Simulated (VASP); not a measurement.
Here is a VASP 6.6.1 calculation.

INCAR

```
PREC = Accurate
ENCUT = 520
EDIFF = 1E-7
ISMEAR = 0
SIGMA = 0.01
LREAL = F
LASPH = T
NELM = 80
ALGO = Normal
ISIF = 2
LWAVE = F
LCHARG = F
LDIPOL = T
IDIPOL = 3
DIPOL = 0.5 0.5 0.307
GGA = PE
NBANDS = 18
```

The input KPOINTS:

```
Automatic mesh
0
Gamma
  12 12 1
```

File POSCAR:

```
PdSeO
1.0
    3.3791012965      0.0000000000      0.0000000000
   -1.6895506482      2.9263875647      0.0000000000
    0.0000000000      0.0000000000     29.3526821848
Pd O Se
1 1 1
Direct
    0.0000000000      0.0000000000      0.3116441112
    0.3333333333      0.6666666667      0.3434221426
    0.6666666667      0.3333333333      0.2647815417
```

Potentials or basis: VASP PAW PBE potentials, release 64 (Pd, O, Se).

Run with:

```bash
$ cat potpaw_PBE.64/Pd/POTCAR potpaw_PBE.64/O/POTCAR potpaw_PBE.64/Se/POTCAR > POTCAR
$ mpirun -np 1 vasp_std > vasp.out
```

Task: What does it give for the band gap on the k mesh?

Result: 0.39 eV, indirect (least direct gap 1.01 eV).

Task: Estimate the largest force.

Result: 0.303 eV/Å.

Forces on the atoms (eV/Å):
```
Pd   0.000  0.000  0.059
O    0.000  0.000  0.245
Se   0.000  0.000 -0.303
```

The PBE single point behind this (3 atoms in its input) took 2.2 min of wall time on one MPI rank of Intel Xeon 6975P-C (Granite Rapids). The host was shared with other jobs, which can slow a run.
